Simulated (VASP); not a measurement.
KBr:

```
K Br
1.0
     0.09659    3.30225    3.30225
     3.30225    0.09659    3.30225
     3.39884    3.39884    0.00000
K Br
1 1
Direct
  0.00000 0.00000 0.00000
  0.50000 0.50000 0.50000
```

This cell differs from its parent crystal: shear xy strain +5.8%.

Base run:

* Program: VASP 6.6.1
* Functional: PBE
* Potentials or basis: VASP PAW PBE potentials, release 64 (K_sv, Br)
* Cutoff: 520 eV
* k mesh: 6 × 6 × 6
* Occupations: fermi-dirac, width 0.02 eV
* Spin: no spin polarisation

Its results: band gap on the k mesh 4.35 eV; pressure 0.7 GPa.

Question: The run is repeated on the same cell with these changes: functional from PBE to r2SCAN; occupations from fermi-dirac, width 0.02 eV to gaussian, width 0.01 eV. What comes out?

Answer: Band gap on the k mesh 4.99 eV; pressure 0.0 GPa.

Caveats: the PAW data sets were made with another functional, which shifts forces and pressure a little (at least some runs).

Wall time of the runs with 2 atoms in the input: PBE single point, 34 s; r2SCAN single point, 2.6 min. They ran on one MPI rank of Intel Xeon Platinum 8559C (Emerald Rapids). Each time covers all that its run computed. The hosts were shared with other jobs, which can slow a run.
